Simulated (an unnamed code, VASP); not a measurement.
## MgSiSb2: VASP beside the unnamed code

```
Mg Si Sb
1.0
     2.20170    1.27115    7.33925
    -2.20170    1.27115    7.33925
     0.00000   -2.54230    7.33925
Mg Si Sb
1 1 2
Direct
  0.00487 0.00487 0.00487
  0.49282 0.49282 0.49282
  0.37931 0.37931 0.37931
  0.87300 0.87300 0.87300
```

Alike in both runs: task single point; functional LDA; k mesh 8 × 8 × 8; occupations fermi-dirac, width 0.02 eV; no spin polarisation.

|  | VASP | unnamed code |
| --- | --- | --- |
| version | VASP 6.6.1 | unnamed code |
| potentials or method | VASP PAW LDA potentials, release 64 (Mg, Si, Sb) | plane waves, PAW |
| plane-wave cutoff (eV) | 600 | 420 |
| valence electrons in the cell | 16 | 44 |

```csv
,VASP,unnamed code,unnamed code less VASP
pressure (GPa),-1.5,-1.7,-0.16
"traceless stress, the component that is largest in VASP (GPa)",0.28,0.20,-0.080
rms of the force components (eV/Å),0.051,0.028,-0.0225
```

LDA's correlation is that of Perdew and Zunger in VASP and of Perdew and Wang (1992) in the unnamed code. Atom by atom the forces differ by 0.026 eV/Å (rms over components). VASP's potentials hold 16 valence electrons a cell and the unnamed code's 44, so a difference there can come from the potentials and not from the codes.

Neither program's run includes spin-orbit coupling.

Cost of the runs:

|  | VASP | unnamed code |
| --- | --- | --- |
| wall time | not given | 16 s |
| run on | 1 core | 2 threads |
| processor | Intel Xeon 6975P-C (Granite Rapids) | Arm Neoverse V2 |
| launch command | `mpirun -np 1 vasp_std > vasp.out` | `dft run input.yaml --threads 2 --pin off --max-ram 2211MiB --backend cpu --events-out ev --progress --plain --runs-dir out` |

Each run was timed once on a shared host, so it is rough. A time includes anything else that the run computed. The unnamed code was a development build. These times show the scale of the cost.
